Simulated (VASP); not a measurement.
# ZrTa3N4 in VASP: notebook

The runs below take ZrTa3N4 through relaxation of cell and atoms, single point, with PBE.

Everything below comes from runs of VASP 6.6.1. Logs are shortened: lines on timing, memory, paths and dates and some standing lists are left out, and cuts for length are marked.

### 1 The cell of the first run

It takes space group Pm-3m (No. 221, cubic). Conventional cell: a = 4.529 Å, b = 4.529 Å, c = 4.529 Å, α = 90.00°, β = 90.00°, γ = 90.00°. Zr (site symmetry m-3m) has 6 N at 2.26 Å within 3.0 Å. Ta (site symmetry 4/mmm) has 6 N at 2.26 Å within 3.0 Å. Within 3.0 Å of N (site symmetry 4/mmm) lie 2 Zr at 2.26 Å and 4 Ta at 2.26 Å. Within 3.0 Å of N (site symmetry m-3m) lie 6 Ta at 2.26 Å.

### 2 Relaxation of cell and atoms, PBE

File INCAR:

```
SYSTEM = ZrTa3N4
PREC = Accurate ; ENCUT = 600
EDIFF = 1E-7 ; ISMEAR = 0
SIGMA = 0.15 ; LREAL = .FALSE.
LASPH = .TRUE. ; NELM = 120
ALGO = Normal ; ISIF = 3
LWAVE = .FALSE. ; LCHARG = .FALSE.
GGA = PE ; IBRION = 2
NSW = 36 ; EDIFFG = -0.08
GGA_COMPAT = .FALSE. ; NELMIN = 4
```

File KPOINTS:

```
regular mesh
0
G
  3 3 3
  0 0 0
```

File POSCAR:

```
ZrTa3N4
1.0
    4.5287053900      0.0000000000      0.0000000000
    0.0000000000      4.5287053900      0.0000000000
    0.0000000000      0.0000000000      4.5287053900
Zr Ta N
1 3 4
Direct
    0.0000000000      0.0000000000      0.0000000000
    0.5000000000      0.0000000000      0.5000000000
    0.5000000000      0.5000000000      0.0000000000
    0.0000000000      0.5000000000      0.5000000000
    0.5000000000      0.0000000000      0.0000000000
    0.5000000000      0.5000000000      0.5000000000
    0.0000000000      0.5000000000      0.0000000000
    0.0000000000      0.0000000000      0.5000000000
```

Potentials or basis: VASP PAW PBE potentials, release 64 (Zr_sv, Ta_pv, N).

On the command line:

```bash
> cat potpaw_PBE.64/Zr_sv/POTCAR potpaw_PBE.64/Ta_pv/POTCAR potpaw_PBE.64/N/POTCAR > POTCAR
> mpirun -np 1 vasp_std > vasp.out
```

OUTCAR:

```text
SYSTEM = ZrTa3N4
   PREC = Accurate
   ENCUT = 600
   EDIFF = 1E-7
   ISMEAR = 0
   LREAL = .FALSE.
   LASPH = .TRUE.
   NELM = 120
   ISIF = 3
   GGA = PE
   IBRION = 2
   NSW = 36
   EDIFFG = -0.08
   NELMIN = 4

 ion  position               nearest neighbor table
   1  0.000  0.000  0.000-   5 2.26   7 2.26   8 2.26   8 2.26   7 2.26   5 2.26   2 3.20   4 3.20
                             2 3.20   3 3.20   4 3.20   3 3.20   4 3.20   2 3.20   3 3.20   4 3.20
   2  0.500  0.000  0.500-   5 2.26   6 2.26   8 2.26   5 2.26   6 2.26   8 2.26   1 3.20   3 3.20
                             1 3.20   3 3.20   4 3.20   3 3.20   3 3.20   1 3.20   4 3.20   4 3.20
   3  0.500  0.500  0.000-   5 2.26   6 2.26   7 2.26   6 2.26   5 2.26   7 2.26   2 3.20   4 3.20
                             1 3.20   1 3.20   2 3.20   2 3.20   2 3.20   1 3.20   4 3.20   4 3.20
   4  0.000  0.500  0.500-   6 2.26   7 2.26   8 2.26   7 2.26   8 2.26   6 2.26   1 3.20   3 3.20
                             1 3.20   1 3.20   2 3.20   2 3.20   1 3.20   2 3.20   3 3.20   3 3.20
   5  0.500  0.000  0.000-   1 2.26   2 2.26   3 2.26   2 2.26   3 2.26   1 2.26
   6  0.500  0.500  0.500-   2 2.26   3 2.26   4 2.26   3 2.26   2 2.26   4 2.26
   7  0.000  0.500  0.000-   1 2.26   3 2.26   4 2.26   4 2.26   1 2.26   3 2.26
   8  0.000  0.000  0.500-   1 2.26   2 2.26   4 2.26   1 2.26   4 2.26   2 2.26

  LATTYP: Found a simple cubic cell.
 ALAT       =     4.5287053900

  Lattice vectors:

 A1 = (   4.5287053900,   0.0000000000,   0.0000000000)
 A2 = (   0.0000000000,   4.5287053900,   0.0000000000)
 A3 = (   0.0000000000,   0.0000000000,   4.5287053900)

Analysis of symmetry for initial positions (statically):
=====================================================================
 Subroutine PRICEL returns:
 Original cell was already a primitive cell.

 Routine SETGRP: Setting up the symmetry group for a
 simple cubic supercell.

 Subroutine GETGRP returns: Found 48 space group operations
 (whereof 48 operations were pure point group operations)
 out of a pool of 48 trial point group operations.

The static configuration has the point symmetry O_h .

Analysis of symmetry for dynamics (positions and initial velocities):
=====================================================================
 Subroutine PRICEL returns:
 Original cell was already a primitive cell.

 Routine SETGRP: Setting up the symmetry group for a
 simple cubic supercell.

 Subroutine GETGRP returns: Found 48 space group operations
 (whereof 48 operations were pure point group operations)
 out of a pool of 48 trial point group operations.

The dynamic configuration has the point symmetry O_h .

 Subroutine INISYM returns: Found 48 space group operations
 (whereof 48 operations are pure point group operations),
 and found     1 'primitive' translations

----------------------------------------------------------------------------------------

                                     Primitive cell

  volume of cell :      92.8800

  direct lattice vectors                    reciprocal lattice vectors
     4.528705390  0.000000000  0.000000000     0.220813657  0.000000000  0.000000000
     0.000000000  4.528705390  0.000000000     0.000000000  0.220813657  0.000000000
     0.000000000  0.000000000  4.528705390     0.000000000  0.000000000  0.220813657

  length of vectors
     4.528705390  4.528705390  4.528705390     0.220813657  0.220813657  0.220813657

  position of ions in fractional coordinates (direct lattice)
     0.000000000  0.000000000  0.000000000
     0.500000000  0.000000000  0.500000000
     0.500000000  0.500000000  0.000000000
     0.000000000  0.500000000  0.500000000
     0.500000000  0.000000000  0.000000000
     0.500000000  0.500000000  0.500000000
     0.000000000  0.500000000  0.000000000
     0.000000000  0.000000000  0.500000000

  ion indices of the primitive-cell ions
   primitive index   ion index
                 1           1
                 2           2
                 3           3
                 4           4
                 5           5
                 6           6
                 7           7
                 8           8

----------------------------------------------------------------------------------------

 KPOINTS: regular mesh

Automatic generation of k-mesh.
 Grid dimensions read from file:
 generate k-points for:    3    3    3

 Generating k-lattice:

  Cartesian coordinates                     Fractional coordinates (reciprocal lattice)
     0.073604552  0.000000000  0.000000000     0.333333333  0.000000000  0.000000000
     0.000000000  0.073604552  0.000000000     0.000000000  0.333333333  0.000000000
     0.000000000  0.000000000  0.073604552     0.000000000  0.000000000  0.333333333

  Length of vectors
     0.073604552  0.073604552  0.073604552

  Shift w.r.t. Gamma in fractional coordinates (k-lattice)
     0.000000000  0.000000000  0.000000000

 Subroutine IBZKPT returns following result:
 ===========================================

 Found      4 irreducible k-points:

 Following reciprocal coordinates:
            Coordinates               Weight
  0.000000  0.000000  0.000000      1.000000
  0.333333  0.000000  0.000000      6.000000
  0.333333  0.333333  0.000000     12.000000
  0.333333  0.333333  0.333333      8.000000
   k-points           NKPTS =      4   k-points in BZ     NKDIM =      4   number of bands    NBANDS=     39
   number of dos      NEDOS =    301   number of ions     NIONS =      8
   total plane-waves  NPLWV =  46656
   dimension x,y,z NGX =    36 NGY =   36 NGZ =   36
   dimension x,y,z NGXF=    72 NGYF=   72 NGZF=   72
   ions per type =               1   3   4
   NGX,Y,Z   is equivalent  to a cutoff of  13.22, 13.22, 13.22 a.u.
   NGXF,Y,Z  is equivalent  to a cutoff of  26.43, 26.43, 26.43 a.u.
 SYSTEM =  ZrTa3N4
   PREC   = accura    normal or accurate (medium, high low for compatibility)
   ISTART =      0    job   : 0-new  1-cont  2-samecut
   ICHARG =      2    charge: 1-file 2-atom 10-const
   ISPIN  =      1    spin polarized calculation?
   LNONCOLLINEAR =      F non collinear calculations
   LSORBIT =      F    spin-orbit coupling
   LASPH  =      T    aspherical Exc in radial PAW
   ENCUT  =  600.0 eV  44.10 Ry    6.64 a.u.   9.04  9.04  9.04*2*pi/ulx,y,z
   NELM   =    120;   NELMIN=  4; NELMDL= -5     # of ELM steps
   EDIFF  = 0.1E-06   stopping-criterion for ELM
   LREAL  =      F    real-space projection
   EDIFFG = -.8E-01   stopping-criterion for IOM
   NSW    =     36    number of steps for IOM
   IBRION =      2    ionic relax: 0-MD 1-quasi-New 2-CG
   NFREE  =      1    steps in history (QN), initial steepest desc. (CG)
   ISIF   =      3    stress and relaxation
   ISYM   =      2    0-nonsym 1-usesym 2-fastsym
   POTIM  = 0.5000    time-step for ionic-motion
   TEBEG  =    0.0;   TEEND  =   0.0 temperature during run
   PSTRESS=    0.0 pullay stress
   NELECT =      65.0000    total number of electrons
   NUPDOWN=      -1.0000    fix difference up-down
   EMIN   =  10.00;   EMAX   =-10.00  energy-range for DOS
   EFERMI =   0.00;   METHOD = LEGACY
   ISMEAR =     0;   SIGMA  =   0.15  broadening in eV -4-tet -1-fermi 0-gaus
   EFERMI_NEDOS =   21; number of points for ismear=-14 and -15
   IALGO  =     38    algorithm
   IMIX   =      4    mixing-type and parameters
     AMIX     =   0.40;   BMIX     =  1.00
     AMIX_MAG =   1.60;   BMIX_MAG =  1.00
  volume/ion in A,a.u.               =      11.61        78.35
  Fermi-wavevector in a.u.,A,eV,Ry     =   1.453467  2.746655 28.743215  2.112567
  Thomas-Fermi vector in A             =   2.570730
   LORBIT       =      0    0 simple, 1 ext, 2 COOP (PROOUT), +10 PAW based schemes
   GGA     = PE    functional components
   LHFCALC =     F    Hartree Fock is set to
   AEXX    =    0.0000 exact exchange contribution
   IVDW    =     0    specifies the selected vdW correction
   LEPSILON=     F    determine dielectric tensor
   LRPA    =     F    only Hartree local field effects (RPA)
 conjugate gradient relaxation of ions
 non-spin polarized calculation
 Gauss-broadening in eV      SIGMA  =   0.15
  energy-cutoff  :      600.00
  volume of cell :       92.88
 maximum number of plane-waves:      3109
   NGX = 19   NGY = 19   NGZ = 19

--------------------------------------- Ionic step        1  -------------------------------------------

 number of electron      65.0000002 magnetization

 Free energy of the ion-electron system (eV)
  ---------------------------------------------------
  ext. energy  EPLUGINS =         0.00000000
  ---------------------------------------------------
  free energy    TOTEN  =       -84.96915478 eV

  energy without entropy =      -84.86035948  energy(sigma->0) =      -84.91475713

------------------------ aborting loop because EDIFF is reached ----------------------------------------

  FORCE on cell =-STRESS in cart. coord.  units (eV):
  Direction    XX          YY          ZZ          XY          YZ          ZX
  --------------------------------------------------------------------------------------
  -------------------------------------------------------------------------------------
  Total       -6.7852410     -6.7852410     -6.7852410      0.0000000      0.0000000     -0.0000000
  in kB     -117.0452127   -117.0452127   -117.0452127      0.0000000      0.0000000     -0.0000000
  external PRESSURE =    -117.0452127 kB  Pullay stress =       0.0000000 kB
[... 27 lines left out ...]
  energy  without entropy=      -84.8603594760  energy(sigma->0) =      -84.91475713

--------------------------------------- Ionic step        2  -------------------------------------------

 number of electron      64.9999987 magnetization

 E-fermi :  10.7526     XC(G=0): -13.5799

 val. band max:       10.7148666154   @ k =   0.3333   0.3333   0.3333
 cond. band min:      10.7842856811   @ k =   0.3333   0.3333   0.3333
 fundamental gap:      0.0694190657
 Fermi energy:        10.7525981103

 k-point     1 :       0.0000    0.0000    0.0000
  band No.  band energies     occupation
      1     -38.3116      2.00000
      2     -25.2351      2.00000
      3     -25.2351      2.00000
      4     -25.2351      2.00000
      5     -24.8515      2.00000
      6     -24.8515      2.00000
[... 196 lines left out ...]
  energy  without entropy=      -84.3768281794  energy(sigma->0) =      -84.42975189

--------------------------------------- Ionic step        3  -------------------------------------------

 number of electron      65.0000001 magnetization

 Free energy of the ion-electron system (eV)
  ---------------------------------------------------
  ext. energy  EPLUGINS =         0.00000000
  ---------------------------------------------------
  free energy    TOTEN  =       -85.11422921 eV

  energy without entropy =      -85.00650693  energy(sigma->0) =      -85.06036807

 E-fermi :   9.7659     XC(G=0): -13.1132

 val. band max:        9.7275266214   @ k =   0.3333   0.3333   0.3333
 cond. band min:       9.7850479550   @ k =   0.3333   0.3333   0.3333
 fundamental gap:      0.0575213336
 Fermi energy:         9.7659399081

 k-point     1 :       0.0000    0.0000    0.0000
  band No.  band energies     occupation
      1     -39.5555      2.00000
      2     -26.2402      2.00000
      3     -26.2402      2.00000
      4     -26.2402      2.00000
      5     -25.9631      2.00000
      6     -25.9631      2.00000
[... 192 lines left out ...]
  FREE ENERGIE OF THE ION-ELECTRON SYSTEM (eV)
  ---------------------------------------------------
  free  energy   TOTEN  =       -85.1142292061 eV

  energy  without entropy=      -85.0065069339  energy(sigma->0) =      -85.06036807

 reached required accuracy - stopping structural energy minimisation
```

Wall time 88 s (1 thread of Intel Xeon (Emerald Rapids), shared host); peak memory 0.22 GiB.

Results:

- Free energy: -85.1142 eV
- Relaxed volume: 11.15 Å³/atom
- Relaxed cell: a = 4.467 Å, b = 4.467 Å, c = 4.467 Å, α = 90.00°, β = 90.00°, γ = 90.00°
- Space group after relaxing (to 0.1 Å): Pm-3m (No. 221)
- Energy gained by relaxing: 18.1 meV/atom
- Ionic steps: 3
- Pressure after relaxing: -0.4 GPa
- Band gap on the k mesh: zero (an odd number of electrons rules out a gap without spin polarisation)

The path:
| step | energy change (eV) | largest force (eV/Å) | pressure (GPa) | volume (Å³) |
| --- | --- | --- | --- | --- |
| 1 | 0.0000 | 0.0000 | -11.70 | 92.88 |
| 2 | 0.4865 | 0.0000 | 30.66 | 81.94 |
| 3 | -0.1451 | 0.0000 | -0.35 | 89.16 |

Final structure:
```cif
data_structure
_symmetry_space_group_name_H-M 'P 1'
_symmetry_Int_Tables_number 1
_cell_length_a 4.4674
_cell_length_b 4.4674
_cell_length_c 4.4674
_cell_angle_alpha 90.000
_cell_angle_beta 90.000
_cell_angle_gamma 90.000
_cell_volume 89.16
loop_
_atom_site_label
_atom_site_type_symbol
_atom_site_fract_x
_atom_site_fract_y
_atom_site_fract_z
_atom_site_occupancy
Zr1 Zr 0.00000 0.00000 0.00000 1
Ta1 Ta 0.50000 0.00000 0.50000 1
Ta2 Ta 0.50000 0.50000 0.00000 1
Ta3 Ta 0.00000 0.50000 0.50000 1
N1 N 0.50000 0.00000 0.00000 1
N2 N 0.50000 0.50000 0.50000 1
N3 N 0.00000 0.50000 0.00000 1
N4 N 0.00000 0.00000 0.50000 1
```

Caveat: the k points lie up to 0.47 Å⁻¹ apart in the final cell, too coarse for converged energies and pressures of a metal; spin-orbit coupling is left out, which moves the levels of the heavy elements; an odd number of electrons without spin polarisation forces a metal; a magnetic or distorted state may lie lower.

### 3 Single point, PBE

This run uses another cell than the first one, of 11.12 Å³/atom.

File INCAR:

```
SYSTEM = ZrTa3N4
PREC = Accurate ; ENCUT = 600
EDIFF = 1E-6 ; ISMEAR = 0
SIGMA = 0.15 ; LREAL = .False.
LASPH = .True. ; NELM = 120
ALGO = Normal ; ISIF = 2
LWAVE = .False. ; LCHARG = .True.
GGA = PE ; LELF = .True.
LVHAR = .True. ; NBANDS = 42
GGA_COMPAT = .False.
```

File KPOINTS:

```
regular mesh
0
Gamma
  3 3 3
  0 0 0
```

File POSCAR:

```
ZrTa3N4
1.0
    3.1239304135      1.8036020663      2.6307103839
   -3.1239304135      1.8036020663      2.6307103839
    0.0000000000     -3.6072041292      2.6307103862
Zr Ta N
1 3 4
Direct
    0.5000000000      0.5000000000      0.5000000000
    0.0000000000      0.0000000000      0.5000000000
    0.5000000000      0.0000000000      0.0000000000
    0.0000000000      0.5000000000      0.0000000000
    0.0000000000      0.0000000000      0.0000000000
    0.5000000000      0.5000000000      0.0000000000
    0.0000000000      0.5000000000      0.5000000000
    0.5000000000      0.0000000000      0.5000000000
```

Potentials or basis: VASP PAW PBE potentials, release 64 (Zr_sv, Ta_pv, N).

On the command line:

```bash
> cat potpaw_PBE.64/Zr_sv/POTCAR potpaw_PBE.64/Ta_pv/POTCAR potpaw_PBE.64/N/POTCAR > POTCAR
> mpirun -np 1 vasp_std > vasp.out
```

It took 41 s on 1 thread of Intel Xeon 8481C, shared host; peak memory 0.21 GiB.

Results (log left out):

* Free energy: -85.1153 eV
* Pressure: 0.3 GPa
* Band gap on the k mesh: zero (an odd number of electrons rules out a gap without spin polarisation)

Levels at points of the mesh, in eV from the Fermi level:
```tsv
k point	band 30	band 31	band 32	band 33	band 34	band 35	band 36	band 37
(0.00, 0.00, 0.00)	-3.28	-3.11	-3.11	-1.70	-1.25	-1.25	0.64	0.64
```

Caveat: the k points lie up to 0.47 Å⁻¹ apart, too coarse for converged energies and pressures of a metal; spin-orbit coupling is left out, which moves the levels of the heavy elements; an odd number of electrons without spin polarisation forces a metal; a magnetic or distorted state may lie lower.

(Continued in part 2 of 2.)

The gap in the log of VASP goes by the Fermi energy; the results here count the filled bands.